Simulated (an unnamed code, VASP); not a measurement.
# Be2Se in VASP and in the unnamed code

File INCAR:

```
SYSTEM = Be2Se
PREC     = Accurate       ! precision mode
ENCUT    = 600            ! plane-wave cutoff, eV
EDIFF    = 1E-6           ! SCF threshold, eV
ISMEAR   = 0              ! smearing method
SIGMA    = 0.1            ! smearing width, eV
LREAL    = .False.        ! projectors in reciprocal space
LASPH    = .True.         ! aspherical terms in the spheres
NELM     = 60             ! most SCF steps
ALGO     = Normal         ! electronic algorithm
ISIF     = 3              ! what is computed and relaxed
LWAVE    = .False.        ! write WAVECAR
LCHARG   = .False.        ! write CHGCAR
GGA      = PE             ! functional
IBRION   = 2              ! ionic algorithm
NSW      = 100            ! ionic steps
EDIFFG   = -0.01          ! ionic threshold
```

Contents of KPOINTS:

```
regular mesh
0
Gamma
  18 18 10
  0 0 0
```

POSCAR

```
Be2Se
1.0
    3.4127965277      0.0000000000      0.0000000000
   -1.7063982639      2.9555684910      0.0000000000
    0.0000000000      0.0000000000      4.5707392844
Be Se
2 1
Direct
    0.3333333333      0.6666666667      0.6798947138
    0.6666666667      0.3333333333      0.3921824189
    0.3333333333      0.6666666667      0.1779228674
```

Input for the unnamed code:

```yaml
crystal:
  lattice:
    - [3.4127965277, 0.0, 0.0]
    - [-1.7063982639, 2.955568491, 0.0]
    - [0.0, 0.0, 4.5707392844]
  atoms:
    - { symbol: Be, position: [0.3333333333, 0.6666666667, 0.6798947138] }
    - { symbol: Be, position: [0.6666666667, 0.3333333333, 0.3921824189] }
    - { symbol: Se, position: [0.3333333333, 0.6666666667, 0.1779228674] }
basis:
  ecutwfc: 420
kpoints:
  mp_grid: { grid: [18, 18, 10] }
hamiltonian:
  xc: pbe
scf:
  occupations: { method: gaussian, width: 0.1 }
output:
  forces: true
  stress: true
  eigenvalues: true
relax:
  adjacent_minimum: "off"
  f_tol: 0.01
  max_steps: 80
  cell: { stress_tol: 0.05 }
```

Change from the starting cell: the structure that the rattled cell fell into.

Alike in both runs: task relaxation of cell and atoms; functional PBE; k mesh 18 × 18 × 10; occupations gaussian, width 0.1 eV; no spin polarisation.

|  | VASP | unnamed code |
| --- | --- | --- |
| version | VASP 6.6.1 | unnamed code |
| potentials or method | VASP PAW PBE potentials, release 64 (Be, Se) | scalar-relativistic, plane waves, PAW |
| plane-wave cutoff (eV) | 600 | 420 |
| valence electrons in the cell | 10 | 20 |

```csv
,VASP,unnamed code,unnamed code less VASP
"gap on the k mesh at the Fermi level, each at its own relaxed structure (eV)",none,none,-
relaxed volume (Å³/atom),15.35,15.32,-0.028
relaxed length of the cell vector where the two differ most in proportion (Å),3.412,3.409,-0.0025
```

A gap of «none» marks a metal or a gap that the smearing closes. VASP's potentials hold 10 valence electrons a cell and the unnamed code's 20, so a difference there can come from the potentials and not from the codes.

Run times:

|  | VASP | unnamed code |
| --- | --- | --- |
| wall time | not given | 84 s |
| run on | 1 core | 1 thread |
| processor | Intel Xeon 6975P-C (Granite Rapids) | AMD EPYC 7R43 (Zen 3) |
| launch command | `mpirun -np 1 vasp_std > vasp.out` | `dft run input.yaml --threads 1 --pin off --max-ram 2560MiB --backend cpu --events-out ev --progress --plain --runs-dir out` |

Each time is that of a single run on a shared host, so it is rough. The unnamed code's time covers its whole relaxation, of 5 steps. The unnamed code was a development build. These times show the scale of the cost.
